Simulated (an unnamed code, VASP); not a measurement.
## In2O3: VASP beside the unnamed code

```
In O
1.0
    -5.05850    5.05850    5.05850
     5.05850   -5.05850    5.05850
     5.05850    5.05850   -5.05850
In O
16 24
Cartesian
  2.5293 2.5293 2.5293
  -2.5293 2.5293 2.5293
  2.5293 -2.5293 2.5293
  2.5293 2.5293 -2.5293
  4.7176 0.0000 2.5293
  0.3409 0.0000 7.5878
  2.5293 4.7176 0.0000
  7.5878 0.3409 0.0000
  0.0000 2.5293 4.7176
  0.0000 7.5878 0.3409
  0.3409 5.0585 2.5293
  4.7176 5.0585 -2.5293
  2.5293 0.3409 5.0585
  -2.5293 4.7176 5.0585
  5.0585 2.5293 0.3409
  5.0585 -2.5293 4.7176
  3.9578 1.5762 3.8404
  6.1592 3.4823 3.8404
  -1.1007 3.4823 6.2766
  1.1007 1.5762 6.2766
  3.8404 3.9578 1.5762
  3.8404 6.1592 3.4823
  6.2766 -1.1007 3.4823
  6.2766 1.1007 1.5762
  1.5762 3.8404 3.9578
  3.4823 3.8404 6.1592
  3.4823 6.2766 -1.1007
  1.5762 6.2766 1.1007
  1.1007 3.4823 1.2181
  -1.1007 1.5762 1.2181
  6.1592 1.5762 -1.2181
  3.9578 3.4823 -1.2181
  1.2181 1.1007 3.4823
  1.2181 -1.1007 1.5762
  -1.2181 6.1592 1.5762
  -1.2181 3.9578 3.4823
  3.4823 1.2181 1.1007
  1.5762 1.2181 -1.1007
  1.5762 -1.2181 6.1592
  3.4823 -1.2181 3.9578
```

Alike in both runs: task single point; functional r2SCAN; k mesh 3 × 3 × 3; no spin polarisation.

|  | VASP | unnamed code |
| --- | --- | --- |
| version | VASP 6.6.1 | unnamed code |
| potentials or method | VASP PAW PBE potentials, release 64 (In_d, O) | scalar-relativistic, plane waves, PAW |
| plane-wave cutoff (eV) | 520 | 500 |
| occupations | gaussian, width 0.01 eV | fixed |
| valence electrons in the cell | 352 | 352 |

```csv
,VASP,unnamed code,unnamed code less VASP
gap on the k mesh at the Fermi level (eV),1.72,1.72,-0.005
least direct gap on the mesh (eV),1.72,1.72,-0.005
```

VASP's potentials were made for PBE, not for r2SCAN.

Cost of the runs:

- unnamed code: 97 s of wall time on 4 threads of an Arm Neoverse N1, started by `dft run input.yaml --threads 4 --pin off --max-ram 16384MiB --backend cpu --events-out ev --progress --plain --runs-dir out`.

Each run was timed once on a shared host, so it is rough. A run may also have computed things that aren't shown. The unnamed code was a development build.
